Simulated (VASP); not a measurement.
Runs of VASP 6.6.1 on LaSb. The structure is that of space group F-43m (No. 216), or close to it. The cells are those of the table. 

```csv
task,level,potentials or basis,cell,cutoff (eV),smearing,gap on the mesh (eV),pressure (GPa),relaxed volume (Å³/atom)
single point,LDA,"VASP PAW LDA potentials, release 64 (La, Sb)","a = 5.031 Å, angles 60.0°, 2 atoms",500,fermi-dirac 0.02 eV,1.16,0.1,-
single point,PBEsol,"VASP PAW PBE potentials, release 64 (La, Sb)","a = 5.078 Å, angles 60.0°, 2 atoms",500,fermi-dirac 0.02 eV,1.21,0.0,-
single point,LDA,"VASP PAW LDA potentials, release 64 (La, Sb)","a = 5.143 Å, angles 60.0°, 2 atoms",500,gaussian 0.01 eV,1.24,-2.1,-
dielectric tensor,PBE,"VASP PAW PBE potentials, release 64 (La, Sb)","a = 5.143 Å, angles 60.0°, 2 atoms",400,gaussian 0.01 eV,1.32,-,-
relaxation of cell and atoms,LDA,"VASP PAW LDA potentials, release 64 (La, Sb)","relaxed from a = 5.150 Å, angles 60.0°, 2 atoms",500,fermi-dirac 0.02 eV,(b),0.0,45.09
relaxation of cell and atoms,PBEsol,"VASP PAW PBE potentials, release 64 (La, Sb)","relaxed from a = 5.150 Å, angles 60.0°, 2 atoms",500,fermi-dirac 0.02 eV,1.21,0.0,46.30
single point,r2SCAN,"VASP PAW PBE potentials, release 64 (La, Sb)","a = 5.143 Å, angles 60.0°, 2 atoms",550,fermi-dirac 0.02 eV,(a),0.0,-
single point,PBE,"VASP PAW PBE potentials, release 64 (La, Sb)","a = 5.143 Å, angles 60.0°, 2 atoms",500,fermi-dirac 0.02 eV,1.32,0.1,-
```

Alike in all rows: no spin polarisation; k mesh 6 × 6 × 6.

Question: Fill in the values left out.

Answer: (a) 1.55; (b) 1.17.

Caveats: the structure was generated, so it needn't be the stable form of LaSb; spin-orbit coupling is left out, which moves the levels of the heavy elements; the PAW data sets were made with another functional, which shifts forces and pressure a little (at least some runs).

A k mesh can miss the band edges, and the runs leave out spin-orbit coupling on La, Sb.

Run times: 8 timed runs behind this (inputs of 2 atoms) took 32 s to 5.3 min of wall time each (median 57 s), on one MPI rank of Intel Xeon (Emerald Rapids) or Intel Xeon 8481C. For example: LDA single point (2 runs), 32 to 56 s each; PBEsol single point, 48 s; PBE single point, 57 s; LDA cell relaxation, 58 s; PBEsol cell relaxation, 2.4 min; r2SCAN single point, 2.4 min. Launch command: `mpirun -np 1 vasp_std > vasp.out`. Each time covers all that its run computed. The hosts were shared with other jobs.
